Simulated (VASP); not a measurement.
**Ti2C: single point with PBEsol**

Ti2C:

```
Ti C
1.0
     1.54966    0.89470    4.90840
    -1.54966    0.89470    4.90840
     0.00000   -1.78939    4.90840
Ti C
2 1
Direct
  0.24339 0.24339 0.24339
  0.75661 0.75661 0.75661
  0.50000 0.50000 0.50000
```

- Program: VASP 6.6.1
- Task: single point
- Functional: PBEsol
- Potentials or basis: VASP PAW PBE potentials, release 64 (Ti_sv, C)
- Cutoff: 520 eV
- k mesh: 18 × 18 × 18
- Occupations: gaussian, width 0.1 eV
- Spin: no spin polarisation
- Dipole correction: no
- Further INCAR settings: ALGO = Normal; EDIFF = 1e-06; NBANDS = 21

```yaml
Pressure: -7.0 GPa
Largest_force: 0.021 eV/Å
Band_gap_on_the_k_mesh: zero (bands 14 and 15 overlap by 0.90 eV)
```

Forces on the atoms (eV/Å):
```
Ti   0.000  0.000  0.021
Ti   0.000  0.000 -0.021
C    0.000  0.000  0.000
```

Levels at points of the mesh, in eV from the Fermi level:
| k point | band 12 | band 13 | band 14 | band 15 | band 16 | band 17 |
| --- | --- | --- | --- | --- | --- | --- |
| (0.00, 0.00, 0.00) | -2.60 | -2.08 | 0.46 | 0.46 | 0.93 | 1.84 |
| (0.50, 0.00, 0.00) | -2.50 | -1.29 | -0.87 | 0.08 | 1.88 | 2.67 |
| (0.50, 0.50, 0.00) | -2.64 | -1.62 | -0.79 | 0.80 | 2.41 | 2.74 |
| (0.50, 0.50, 0.50) | -2.48 | -1.06 | 0.25 | 0.78 | 0.78 | 1.68 |

It took 9.1 min on 1 thread of AMD EPYC 9R45 96-Core Processor (Zen 5), on a shared host, peak memory 0.55 GiB.

Caveat: the cell stands under tension; the PAW data sets were made with another functional, which shifts forces and pressure a little.
